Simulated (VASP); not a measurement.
# CaTi2O6 (I4/mmm) in VASP: single point with PBE

Aim: the single point of CaTi2O6 with PBE.

All numbers are computed with VASP 6.6.1; they aren't measurements. Logs are shortened: lines on timing, memory, paths and dates and some standing lists are left out, and cuts for length are marked.

## 1. The cell of the first run

The typed cell holds 9 atoms: a = 5.178 Å, b = 5.178 Å, c = 5.178 Å, α = 120.03°, β = 120.03°, γ = 89.95°.

## 2. Single point, PBE, collinear spin, ferrimagnetic start

The input, INCAR:

```
PREC     = Accurate       # precision mode
ENCUT    = 520            # plane-wave cutoff, eV
EDIFF    = 1E-6           # SCF threshold, eV
ISMEAR   = 0              # smearing method
SIGMA    = 0.1            # smearing width, eV
LREAL    = False          # projectors in reciprocal space
LASPH    = True           # aspherical terms in the spheres
NELM     = 150            # most SCF steps
ALGO     = Normal         # electronic algorithm
ISIF     = 2              # what is computed and relaxed
LWAVE    = False          # write WAVECAR
LCHARG   = False          # write CHGCAR
ISPIN    = 2              # spin polarisation
MAGMOM   = -0.12 1.12 1.12 -0.71 -0.71 -0.71 -0.71 -0.71 -0.71 # initial moments
LORBIT   = 11             # projections on sites
LMAXMIX  = 4              # l up to which the mixer works
GGA      = PE             # functional
NBANDS   = 49             # bands
```

The input, KPOINTS:

```
Automatic mesh
0
Gamma
  4 4 4
```

The input, POSCAR:

```
CaTi2O6
1.0
   -2.5880069401      2.5880069401      3.6632889412
    2.5880069401     -2.5880069401      3.6632889412
    2.5880069401      2.5880069401     -3.6632889412
Ca Ti O
1 2 6
Direct
    0.0000000000      0.0000000000      0.0000000000
    0.2500000000      0.7500000000      0.5000000000
    0.7500000000      0.2500000000      0.5000000000
    0.2756219307      0.2756219307      0.0000000000
    0.7243780693      0.7243780693      0.0000000000
    0.2758690561      0.2758690561      0.5517381122
    0.2758690561      0.7241309439      0.0000000000
    0.7241309439      0.7241309439      0.4482618878
    0.7241309439      0.2758690561      0.0000000000
```

Potentials or basis: VASP PAW PBE potentials, release 64 (Ca_sv, Ti_sv, O).

Run with:

```console
$ cat potpaw_PBE.64/Ca_sv/POTCAR potpaw_PBE.64/Ti_sv/POTCAR potpaw_PBE.64/O/POTCAR > POTCAR
$ mpirun -np 1 vasp_std > vasp.out
```

OUTCAR:

```text
PREC = Accurate
   ENCUT = 520
   EDIFF = 1E-6
   ISMEAR = 0
   LREAL = False
   LASPH = True
   NELM = 150
   ISIF = 2
   ISPIN = 2
   LORBIT = 11
   GGA = PE

 ion  position               nearest neighbor table
   1  0.000  0.000  0.000-   6 2.02   7 2.02   9 2.02   8 2.02   5 2.02   4 2.02
   2  0.250  0.750  0.500-
   3  0.750  0.250  0.500-
   4  0.276  0.276  0.000-   1 2.02
   5  0.724  0.724  0.000-   1 2.02
   6  0.276  0.276  0.552-   1 2.02
   7  0.276  0.724  0.000-   1 2.02
   8  0.724  0.724  0.448-   1 2.02
   9  0.724  0.276  0.000-   1 2.02

  LATTYP: Found a body centered tetragonal cell.
 ALAT       =     5.1760138802
 C/A-ratio  =     1.4154865215

  Lattice vectors:

 A1 = (  -2.5880069401,   2.5880069401,   3.6632889412)
 A2 = (   2.5880069401,  -2.5880069401,   3.6632889412)
 A3 = (   2.5880069401,   2.5880069401,  -3.6632889412)

Analysis of symmetry for initial positions (statically):
=====================================================================
 Subroutine PRICEL returns:
 Original cell was already a primitive cell.

 Routine SETGRP: Setting up the symmetry group for a
 body centered tetragonal supercell.

 Subroutine GETGRP returns: Found 16 space group operations
 (whereof 16 operations were pure point group operations)
 out of a pool of 16 trial point group operations.

The static configuration has the point symmetry D_4h.

Analysis of symmetry for dynamics (positions and initial velocities):
=====================================================================
 Subroutine PRICEL returns:
 Original cell was already a primitive cell.

 Routine SETGRP: Setting up the symmetry group for a
 body centered tetragonal supercell.

 Subroutine GETGRP returns: Found 16 space group operations
 (whereof 16 operations were pure point group operations)
 out of a pool of 16 trial point group operations.

The dynamic configuration has the point symmetry D_4h.

Analysis of structural, dynamic, and magnetic symmetry:
=====================================================================
 Subroutine PRICEL returns:
 Original cell was already a primitive cell.

 Routine SETGRP: Setting up the symmetry group for a
 body centered tetragonal supercell.

 Subroutine GETGRP returns: Found 16 space group operations
 (whereof 16 operations were pure point group operations)
 out of a pool of 16 trial point group operations.

The overall configuration has the point symmetry D_4h.

 Subroutine INISYM returns: Found 16 space group operations
 (whereof 16 operations are pure point group operations),
 and found     1 'primitive' translations

----------------------------------------------------------------------------------------

                                     Primitive cell

  volume of cell :      98.1436

  direct lattice vectors                    reciprocal lattice vectors
    -2.588006940  2.588006940  3.663288941     0.000000000  0.193198864  0.136489370
     2.588006940 -2.588006940  3.663288941     0.193198864  0.000000000  0.136489370
     2.588006940  2.588006940 -3.663288941     0.193198864  0.193198864  0.000000000

  length of vectors
     5.178343916  5.178343916  5.178343916     0.236548407  0.236548407  0.273224453

  position of ions in fractional coordinates (direct lattice)
     0.000000000  0.000000000  0.000000000
     0.250000000  0.750000000  0.500000000
     0.750000000  0.250000000  0.500000000
     0.275621931  0.275621931  0.000000000
     0.724378069  0.724378069  0.000000000
     0.275869056  0.275869056  0.551738112
     0.275869056  0.724130944  0.000000000
     0.724130944  0.724130944  0.448261888
     0.724130944  0.275869056  0.000000000

  ion indices of the primitive-cell ions
   primitive index   ion index
                 1           1
                 2           2
                 3           3
                 4           4
                 5           5
[... 47 lines left out ...]
   number of dos      NEDOS =    301   number of ions     NIONS =      9
   total plane-waves  NPLWV =  64000
   dimension x,y,z NGX =    40 NGY =   40 NGZ =   40
   dimension x,y,z NGXF=    80 NGYF=   80 NGZF=   80
   ions per type =               1   2   6
   NGX,Y,Z   is equivalent  to a cutoff of  12.84, 12.84, 12.84 a.u.
   NGXF,Y,Z  is equivalent  to a cutoff of  25.68, 25.68, 25.68 a.u.
 SYSTEM =  unknown system
   PREC   = accura    normal or accurate (medium, high low for compatibility)
   ISTART =      0    job   : 0-new  1-cont  2-samecut
   ICHARG =      2    charge: 1-file 2-atom 10-const
   ISPIN  =      2    spin polarized calculation?
   LNONCOLLINEAR =      F non collinear calculations
   LSORBIT =      F    spin-orbit coupling
   LASPH  =      T    aspherical Exc in radial PAW
   ENCUT  =  520.0 eV  38.22 Ry    6.18 a.u.   9.63  9.63  9.63*2*pi/ulx,y,z
   NELM   =    150;   NELMIN=  2; NELMDL= -5     # of ELM steps
   EDIFF  = 0.1E-05   stopping-criterion for ELM
   LREAL  =      F    real-space projection
   EDIFFG = 0.1E-04   stopping-criterion for IOM
   NSW    =      0    number of steps for IOM
   IBRION =     -1    ionic relax: 0-MD 1-quasi-New 2-CG
   NFREE  =      0    steps in history (QN), initial steepest desc. (CG)
   ISIF   =      2    stress and relaxation
   ISYM   =      2    0-nonsym 1-usesym 2-fastsym
   POTIM  = 0.5000    time-step for ionic-motion
   TEBEG  =    0.0;   TEEND  =   0.0 temperature during run
   PSTRESS=    0.0 pullay stress
   NELECT =      70.0000    total number of electrons
   NUPDOWN=      -1.0000    fix difference up-down
   EMIN   =  10.00;   EMAX   =-10.00  energy-range for DOS
   EFERMI =   0.00;   METHOD = LEGACY
   ISMEAR =     0;   SIGMA  =   0.10  broadening in eV -4-tet -1-fermi 0-gaus
   EFERMI_NEDOS =   21; number of points for ismear=-14 and -15
   IALGO  =     38    algorithm
   IMIX   =      4    mixing-type and parameters
     AMIX     =   0.40;   BMIX     =  1.00
     AMIX_MAG =   1.60;   BMIX_MAG =  1.00
  volume/ion in A,a.u.               =      10.90        73.59
  Fermi-wavevector in a.u.,A,eV,Ry     =   1.462694  2.764091 29.109310  2.139474
  Thomas-Fermi vector in A             =   2.578877
   LORBIT       =     11    0 simple, 1 ext, 2 COOP (PROOUT), +10 PAW based schemes
   GGA     = PE    functional components
   LHFCALC =     F    Hartree Fock is set to
   AEXX    =    0.0000 exact exchange contribution
   IVDW    =     0    specifies the selected vdW correction
   LEPSILON=     F    determine dielectric tensor
   LRPA    =     F    only Hartree local field effects (RPA)
 spin polarized calculation
 Gauss-broadening in eV      SIGMA  =   0.10
  energy-cutoff  :      520.00
  volume of cell :       98.14
 maximum number of plane-waves:      2685
 NGX is ok and might be reduce to    40
   NGX = 19   NGY = 19   NGZ = 19

 number of electron      69.9999972 magnetization      -2.0002928

 Free energy of the ion-electron system (eV)
  ---------------------------------------------------
  ext. energy  EPLUGINS =         0.00000000
  ---------------------------------------------------
  free energy    TOTEN  =       -52.26208935 eV

  energy without entropy =      -52.24327428  energy(sigma->0) =      -52.25268181

 E-fermi :   4.9525     XC(G=0): -11.5042

 val. band max:        4.8922431080   @ k =   0.2500   0.2500   0.0000
 cond. band min:       4.9973384279   @ k =  -0.2500   0.2500   0.0000
 fundamental gap:      0.1050953199
 Fermi energy:         4.9525271690

 spin component 1

 k-point     1 :       0.0000    0.0000    0.0000
  band No.  band energies     occupation
      1     -54.0407      1.00000
      2     -54.0355      1.00000
      3     -31.3412      1.00000
      4     -30.1896      1.00000
      5     -30.1896      1.00000
      6     -30.1889      1.00000
[... 639 lines left out ...]
     46       6.6214      0.00000
     47      12.2178      0.00000
 Fermi energy:         4.9525271690

 spin component 2

 k-point     1 :       0.0000    0.0000    0.0000
  band No.  band energies     occupation
      1     -53.3511      1.00000
      2     -53.3459      1.00000
      3     -31.4484      1.00000
      4     -29.5009      1.00000
      5     -29.5009      1.00000
      6     -29.5002      1.00000
[... 639 lines left out ...]
     46       6.8925      0.00000
     47      12.1717      0.00000
 [bands above 47 left out]

------------------------ aborting loop because EDIFF is reached ----------------------------------------

  FORCE on cell =-STRESS in cart. coord.  units (eV):
  Direction    XX          YY          ZZ          XY          YZ          ZX
  --------------------------------------------------------------------------------------
  -------------------------------------------------------------------------------------
  Total        0.4164738      0.4164738      0.4269746      0.0000000      0.0000000     -0.0000000
  in kB        6.7988624      6.7988624      6.9702864      0.0000000      0.0000000     -0.0000000
  external PRESSURE =       6.8560037 kB  Pullay stress =       0.0000000 kB

 VOLUME and BASIS-vectors are now :
 -----------------------------------------------------------------------------
  energy-cutoff  :      520.00
  volume of cell :       98.14
      direct lattice vectors                 reciprocal lattice vectors
    -2.588006940  2.588006940  3.663288941     0.000000000  0.193198864  0.136489370
     2.588006940 -2.588006940  3.663288941     0.193198864  0.000000000  0.136489370
     2.588006940  2.588006940 -3.663288941     0.193198864  0.193198864  0.000000000

 POSITION                                       TOTAL-FORCE (eV/Angst)
 -----------------------------------------------------------------------------------
      0.00000      0.00000      0.00000        -0.000000     -0.000000      0.000000
      2.58801     -0.00000      1.83164        -0.000000      0.000000      0.000000
     -0.00000      2.58801      1.83164        -0.000000      0.000000      0.000000
      0.00000      0.00000      2.01937        -0.000000     -0.000000      0.094597
      0.00000      0.00000      5.30721        -0.000000      0.000000     -0.094597
      1.42790      1.42790      0.00000         0.066536      0.066536      0.000000
      1.16010     -1.16010      3.66329        -0.066536      0.066536      0.000000
      1.16010      1.16010      3.66329        -0.066536     -0.066536      0.000000
     -1.16010      1.16010      3.66329         0.066536     -0.066536      0.000000
 -----------------------------------------------------------------------------------
    total drift:                               -0.000000      0.000000     -0.000000

  FREE ENERGIE OF THE ION-ELECTRON SYSTEM (eV)
  ---------------------------------------------------
  free  energy   TOTEN  =       -52.2620893497 eV

  energy  without entropy=      -52.2432742776  energy(sigma->0) =      -52.25268181

 total charge

# of ion       s       p       d       tot
------------------------------------------
    1        2.105   5.958   0.762   8.825
    2        2.098   6.032   1.575   9.705
    3        2.098   6.032   1.575   9.705
    4        1.610   3.236   0.000   4.846
    5        1.610   3.236   0.000   4.846
    6        1.610   3.235   0.000   4.845
    7        1.610   3.235   0.000   4.845
    8        1.610   3.235   0.000   4.845
    9        1.610   3.235   0.000   4.845
--------------------------------------------------
tot         15.961  37.436   3.912  57.310

 magnetization (x)

# of ion       s       p       d       tot
------------------------------------------
    1        0.000  -0.087   0.019  -0.067
    2        0.011   0.008   0.646   0.666
    3        0.011   0.008   0.646   0.666
    4       -0.007  -0.503   0.000  -0.509
    5       -0.007  -0.503   0.000  -0.509
    6       -0.007  -0.505   0.000  -0.511
    7       -0.007  -0.505   0.000  -0.511
    8       -0.007  -0.505   0.000  -0.511
    9       -0.007  -0.505   0.000  -0.511
--------------------------------------------------
tot         -0.017  -3.094   1.311  -1.800
```

Run time: 3.1 min. Hardware: 1 thread of Intel Xeon Platinum 8488C (Sapphire Rapids), shared host; peak memory 0.33 GiB.

What came out:

```
Free energy                                           : -52.2621 eV
Pressure                                              : 0.7 GPa
Largest force                                         : 0.095 eV/Å
Band gap on the k mesh                                : zero (filled and empty bands overlap)
Net moment                                            : -2.00 μB per cell
Site moments                                          : Ca -0.07; Ti +0.67; O -0.51 μB
Valence electrons inside the program's atomic spheres : Ca 8.82; Ti 9.71; O 4.85, 4.84 (each value once)
```

Forces in eV/Å, atoms in the order of the input:
```
Ca   0.000  0.000  0.000
Ti   0.000  0.000  0.000
Ti   0.000  0.000  0.000
O    0.000  0.000  0.095
O    0.000  0.000 -0.095
O    0.067  0.067  0.000
O   -0.067  0.067  0.000
O   -0.067 -0.067  0.000
O    0.067 -0.067  0.000
```

Caveat: the k points lie up to 0.37 Å⁻¹ apart; semilocal functionals often make such compounds metallic where correlation or magnetic order opens a gap, which also shifts bond lengths.

The gap in the log of VASP goes by the Fermi energy; the results here count the filled bands.